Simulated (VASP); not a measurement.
# In2WSe3 (Cmmm) in VASP: single point with PBE

Aim: the single point of In2WSe3 with PBE.

Everything below comes from runs of VASP 6.6.1. Logs are shortened: lines on timing, memory, paths and dates and some standing lists are left out, and cuts for length are marked.

## Step 1: The cell of the first run

It takes space group Cmmm (No. 65, orthorhombic). The conventional cell has a = 3.320 Å, b = 17.014 Å, c = 5.260 Å, α = 90.00°, β = 90.00°, γ = 90.00°. In (site symmetry m2m) has 6 Se at 3.10 to 3.18 Å and 4 In at 3.32 to 3.67 Å and 2 W at 3.71 Å within 4.1 Å. W (site symmetry mmm) has 8 Se at 2.57 to 3.11 Å and 2 W at 3.32 Å within 3.4 Å. Se (site symmetry mmm) has 4 In at 3.10 Å and 4 W at 3.11 Å and 6 Se at 3.28 to 3.32 Å within 4.1 Å. Se (site symmetry m2m) has 2 W at 2.57 Å and 4 In at 3.18 Å and 4 Se at 3.28 to 3.32 Å within 3.4 Å.

The cell was generated, and may not be a known phase.

## Step 2: Single point, PBE

File INCAR:

```
SYSTEM = In2WSe3
ALGO = Normal
EDIFF = 1E-6
ENCUT = 500
GGA = PE
GGA_COMPAT = .FALSE.
ISIF = 2
ISMEAR = 0
LASPH = .TRUE.
LCHARG = .FALSE.
LREAL = .FALSE.
LWAVE = .FALSE.
NBANDS = 38
NELM = 120
PREC = Accurate
SIGMA = 0.15
```

File KPOINTS:

```
k-points
0
G
  3 3 3
  0 0 0
```

File POSCAR:

```
In2WSe3
1.0
    1.6600391793     -8.5070423049      0.0000000000
    1.6600391793      8.5070423049      0.0000000000
    0.0000000000      0.0000000000      5.2602207935
In W Se
2 1 3
Direct
    0.1537428366      0.8462571634      0.5000000000
    0.8462571634      0.1537428366      0.5000000000
    0.0000000000      0.0000000000      0.0000000000
    0.5000000000      0.5000000000      0.5000000000
    0.3848998332      0.6151001668      0.0000000000
    0.6151001668      0.3848998332      0.0000000000
```

Potentials or basis: VASP PAW PBE potentials, release 64 (In_d, W_sv, Se).

Launch:

```console
cat potpaw_PBE.64/In_d/POTCAR potpaw_PBE.64/W_sv/POTCAR potpaw_PBE.64/Se/POTCAR > POTCAR
mpirun -np 1 vasp_std > vasp.out
```

OUTCAR:

```text
SYSTEM = In2WSe3
   EDIFF = 1E-6
   ENCUT = 500
   GGA = PE
   ISIF = 2
   ISMEAR = 0
   LASPH = .TRUE.
   LREAL = .FALSE.
   NELM = 120
   PREC = Accurate

 ion  position               nearest neighbor table
   1  0.154  0.846  0.500-   4 3.10   4 3.10   6 3.18   6 3.18   6 3.18   6 3.18   2 3.67   2 3.67
                             3 3.71   3 3.71
   2  0.846  0.154  0.500-   4 3.10   4 3.10   5 3.18   5 3.18   5 3.18   5 3.18   1 3.67   1 3.67
                             3 3.71   3 3.71
   3  0.000  0.000  0.000-   6 2.57   5 2.57   6 2.57   5 2.57   4 3.11   4 3.11   4 3.11   4 3.11
                             1 3.71   1 3.71   2 3.71   2 3.71
   4  0.500  0.500  0.500-   1 3.10   2 3.10   1 3.10   2 3.10   3 3.11   3 3.11   3 3.11   3 3.11

   5  0.385  0.615  0.000-   3 2.57   3 2.57   2 3.18   2 3.18   2 3.18   2 3.18
   6  0.615  0.385  0.000-   3 2.57   3 2.57   1 3.18   1 3.18   1 3.18   1 3.18

  LATTYP: Found a base centered orthorhombic cell.
 ALAT       =     3.3200783586
 B/A-ratio  =     5.1246033292
 C/A-ratio  =     1.5843664593

  Lattice vectors:

 A1 = (   1.6600391793,  -8.5070423049,   0.0000000000)
 A2 = (   1.6600391793,   8.5070423049,   0.0000000000)
 A3 = (   0.0000000000,   0.0000000000,   5.2602207935)

Analysis of symmetry for initial positions (statically):
=====================================================================
 Subroutine PRICEL returns:
 Original cell was already a primitive cell.

 Routine SETGRP: Setting up the symmetry group for a
 base centered orthorhombic supercell.

 Subroutine GETGRP returns: Found  8 space group operations
 (whereof  8 operations were pure point group operations)
 out of a pool of  8 trial point group operations.

The static configuration has the point symmetry D_2h.

Analysis of symmetry for dynamics (positions and initial velocities):
=====================================================================
 Subroutine PRICEL returns:
 Original cell was already a primitive cell.

 Routine SETGRP: Setting up the symmetry group for a
 base centered orthorhombic supercell.

 Subroutine GETGRP returns: Found  8 space group operations
 (whereof  8 operations were pure point group operations)
 out of a pool of  8 trial point group operations.

The dynamic configuration has the point symmetry D_2h.

 Subroutine INISYM returns: Found  8 space group operations
 (whereof  8 operations are pure point group operations),
 and found     1 'primitive' translations

----------------------------------------------------------------------------------------

                                     Primitive cell

  volume of cell :     148.5699

  direct lattice vectors                    reciprocal lattice vectors
     1.660039179 -8.507042305  0.000000000     0.301197710 -0.058774834  0.000000000
     1.660039179  8.507042305  0.000000000     0.301197710  0.058774834  0.000000000
     0.000000000  0.000000000  5.260220794     0.000000000  0.000000000  0.190106089

  length of vectors
     8.667496689  8.667496689  5.260220794     0.306878709  0.306878709  0.190106089

  position of ions in fractional coordinates (direct lattice)
     0.153742837  0.846257163  0.500000000
     0.846257163  0.153742837  0.500000000
     0.000000000  0.000000000  0.000000000
     0.500000000  0.500000000  0.500000000
     0.384899833  0.615100167  0.000000000
     0.615100167  0.384899833  0.000000000

  ion indices of the primitive-cell ions
   primitive index   ion index
                 1           1
                 2           2
                 3           3
                 4           4
                 5           5
                 6           6

----------------------------------------------------------------------------------------

 KPOINTS: k-points

Automatic generation of k-mesh.
 Grid dimensions read from file:
 generate k-points for:    3    3    3

 Generating k-lattice:

  Cartesian coordinates                     Fractional coordinates (reciprocal lattice)
     0.100399237 -0.019591611  0.000000000     0.333333333  0.000000000  0.000000000
     0.100399237  0.019591611  0.000000000     0.000000000  0.333333333  0.000000000
     0.000000000  0.000000000  0.063368696     0.000000000  0.000000000  0.333333333

  Length of vectors
     0.102292903  0.102292903  0.063368696

  Shift w.r.t. Gamma in fractional coordinates (k-lattice)
     0.000000000  0.000000000  0.000000000

 Subroutine IBZKPT returns following result:
 ===========================================

 Found      8 irreducible k-points:

 Following reciprocal coordinates:
            Coordinates               Weight
  0.000000  0.000000  0.000000      1.000000
  0.333333  0.000000  0.000000      4.000000
  0.333333  0.333333  0.000000      2.000000
 -0.333333  0.333333  0.000000      2.000000
  0.000000  0.000000  0.333333      2.000000
  0.333333  0.000000  0.333333      8.000000
  0.333333  0.333333  0.333333      4.000000
 -0.333333  0.333333  0.333333      4.000000
   k-points           NKPTS =      8   k-points in BZ     NKDIM =      8   number of bands    NBANDS=     38
   number of dos      NEDOS =    301   number of ions     NIONS =      6
   total plane-waves  NPLWV = 163840
   dimension x,y,z NGX =    64 NGY =   64 NGZ =   40
   dimension x,y,z NGXF=   128 NGYF=  128 NGZF=   80
   ions per type =               2   1   3
   NGX,Y,Z   is equivalent  to a cutoff of  12.28, 12.28, 12.64 a.u.
   NGXF,Y,Z  is equivalent  to a cutoff of  24.55, 24.55, 25.28 a.u.
 SYSTEM =  In2WSe3
   PREC   = accura    normal or accurate (medium, high low for compatibility)
   ISTART =      0    job   : 0-new  1-cont  2-samecut
   ICHARG =      2    charge: 1-file 2-atom 10-const
   ISPIN  =      1    spin polarized calculation?
   LNONCOLLINEAR =      F non collinear calculations
   LSORBIT =      F    spin-orbit coupling
   LASPH  =      T    aspherical Exc in radial PAW
   ENCUT  =  500.0 eV  36.75 Ry    6.06 a.u.  15.80 15.80  9.59*2*pi/ulx,y,z
   NELM   =    120;   NELMIN=  2; NELMDL= -5     # of ELM steps
   EDIFF  = 0.1E-05   stopping-criterion for ELM
   LREAL  =      F    real-space projection
   EDIFFG = 0.1E-04   stopping-criterion for IOM
   NSW    =      0    number of steps for IOM
   IBRION =     -1    ionic relax: 0-MD 1-quasi-New 2-CG
   NFREE  =      0    steps in history (QN), initial steepest desc. (CG)
   ISIF   =      2    stress and relaxation
   ISYM   =      2    0-nonsym 1-usesym 2-fastsym
   POTIM  = 0.5000    time-step for ionic-motion
   TEBEG  =    0.0;   TEEND  =   0.0 temperature during run
   PSTRESS=    0.0 pullay stress
   NELECT =      58.0000    total number of electrons
   NUPDOWN=      -1.0000    fix difference up-down
   EMIN   =  10.00;   EMAX   =-10.00  energy-range for DOS
   EFERMI =   0.00;   METHOD = LEGACY
   ISMEAR =     0;   SIGMA  =   0.15  broadening in eV -4-tet -1-fermi 0-gaus
   EFERMI_NEDOS =   21; number of points for ismear=-14 and -15
   IALGO  =     38    algorithm
   IMIX   =      4    mixing-type and parameters
     AMIX     =   0.40;   BMIX     =  1.00
     AMIX_MAG =   1.60;   BMIX_MAG =  1.00
  volume/ion in A,a.u.               =      24.76       167.10
  Fermi-wavevector in a.u.,A,eV,Ry     =   1.196485  2.261028 19.477773  1.431576
  Thomas-Fermi vector in A             =   2.332424
   LORBIT       =      0    0 simple, 1 ext, 2 COOP (PROOUT), +10 PAW based schemes
   GGA     = PE    functional components
   LHFCALC =     F    Hartree Fock is set to
   AEXX    =    0.0000 exact exchange contribution
   IVDW    =     0    specifies the selected vdW correction
   LEPSILON=     F    determine dielectric tensor
   LRPA    =     F    only Hartree local field effects (RPA)
 non-spin polarized calculation
 Gauss-broadening in eV      SIGMA  =   0.15
  energy-cutoff  :      500.00
  volume of cell :      148.57
 maximum number of plane-waves:      3788
   NGX = 31   NGY = 31   NGZ = 19

 number of electron      57.9999998 magnetization

 Free energy of the ion-electron system (eV)
  ---------------------------------------------------
  ext. energy  EPLUGINS =         0.00000000
  ---------------------------------------------------
  free energy    TOTEN  =       -28.11887543 eV

  energy without entropy =      -28.04884571  energy(sigma->0) =      -28.08386057

 E-fermi :   5.6396     XC(G=0):  -9.8890

 val. band max:        5.6321838125   @ k =   0.3333   0.0000   0.0000
 cond. band min:       5.6758296411   @ k =  -0.3333   0.3333   0.0000
 fundamental gap:      0.0436458285
 Fermi energy:         5.6396418015

 k-point     1 :       0.0000    0.0000    0.0000
  band No.  band energies     occupation
      1     -69.0350      2.00000
      2     -33.2746      2.00000
      3     -33.1475      2.00000
      4     -33.1385      2.00000
      5      -9.0377      2.00000
      6      -8.8204      2.00000
[... 30 lines left out ...]
     37      11.4851      0.00000
     38      11.7654      0.00000

 k-point     2 :       0.3333    0.0000    0.0000
  band No.  band energies     occupation
      1     -69.0316      2.00000
      2     -33.3805      2.00000
      3     -33.1381      2.00000
      4     -33.1224      2.00000
      5      -8.7991      2.00000
      6      -8.7093      2.00000
[... 30 lines left out ...]
     37       9.2917      0.00000
     38       9.3174      0.00000

 k-point     3 :       0.3333    0.3333    0.0000
  band No.  band energies     occupation
      1     -69.0316      2.00000
      2     -33.3805      2.00000
      3     -33.1381      2.00000
      4     -33.1224      2.00000
      5      -8.8228      2.00000
      6      -8.7096      2.00000
[... 30 lines left out ...]
     37       9.0026      0.00000
[... 125 lines left out ...]
 k-point     7 :       0.3333    0.3333    0.3333
  band No.  band energies     occupation
      1     -69.0316      2.00000
      2     -33.3804      2.00000
      3     -33.1384      2.00000
      4     -33.1224      2.00000
      5      -8.8053      2.00000
      6      -8.7513      2.00000
[... 30 lines left out ...]
     37       9.8639      0.00000
     38      10.7821      0.00000

 k-point     8 :      -0.3333    0.3333    0.3333
  band No.  band energies     occupation
      1     -69.0350      2.00000
      2     -33.2745      2.00000
      3     -33.1479      2.00000
      4     -33.1384      2.00000
      5      -8.8233      2.00000
      6      -8.8038      2.00000
[... 30 lines left out ...]
     37      10.8171      0.00000
     38      11.0372      0.00000

------------------------ aborting loop because EDIFF is reached ----------------------------------------

  FORCE on cell =-STRESS in cart. coord.  units (eV):
  Direction    XX          YY          ZZ          XY          YZ          ZX
  --------------------------------------------------------------------------------------
  -------------------------------------------------------------------------------------
  Total        0.0759064      0.1724252     -0.1583132     -0.0000000      0.0000000      0.0000000
  in kB        0.8185743      1.8594324     -1.7072487     -0.0000000      0.0000000      0.0000000
  external PRESSURE =       0.3235860 kB  Pullay stress =       0.0000000 kB

 VOLUME and BASIS-vectors are now :
 -----------------------------------------------------------------------------
  energy-cutoff  :      500.00
  volume of cell :      148.57
      direct lattice vectors                 reciprocal lattice vectors
     1.660039179 -8.507042305  0.000000000     0.301197710 -0.058774834  0.000000000
     1.660039179  8.507042305  0.000000000     0.301197710  0.058774834  0.000000000
     0.000000000  0.000000000  5.260220794     0.000000000  0.000000000  0.190106089

 POSITION                                       TOTAL-FORCE (eV/Angst)
 -----------------------------------------------------------------------------------
      1.66004      5.89125      2.63011         0.000000      0.000510     -0.000000
      1.66004     -5.89125      2.63011         0.000000     -0.000510      0.000000
      0.00000      0.00000      0.00000         0.000000      0.000000      0.000000
      1.66004      0.00000      2.63011         0.000000      0.000000      0.000000
      1.66004      1.95832      0.00000         0.000000     -0.041369      0.000000
      1.66004     -1.95832      0.00000         0.000000      0.041369      0.000000
 -----------------------------------------------------------------------------------
    total drift:                                0.000000     -0.000000     -0.000000

  FREE ENERGIE OF THE ION-ELECTRON SYSTEM (eV)
  ---------------------------------------------------
  free  energy   TOTEN  =       -28.1188754284 eV

  energy  without entropy=      -28.0488457061  energy(sigma->0) =      -28.08386057
```

Run time: 3.3 min. Hardware: 1 thread of Intel Xeon 8481C, shared host; peak memory 0.41 GiB.

What came out:

```
Free energy            : -28.1189 eV
Pressure               : 0.0 GPa
Largest force          : 0.041 eV/Å
Band gap on the k mesh : zero (bands 29 and 30 overlap by 0.06 eV)
```

Forces on the atoms (eV/Å):
```
In   0.000  0.001  0.000
In   0.000 -0.001  0.000
W    0.000  0.000  0.000
Se   0.000  0.000  0.000
Se   0.000 -0.041  0.000
Se   0.000  0.041  0.000
```

Stress tensor (GPa, compression positive):
```
 0.08  0.00  0.00
 0.00  0.19  0.00
 0.00  0.00 -0.17
```

Caveat: the k points lie up to 0.64 Å⁻¹ apart; spin-orbit coupling is left out, which moves the levels of the heavy elements.

The gap in the log of VASP goes by the Fermi energy; the results here count the filled bands.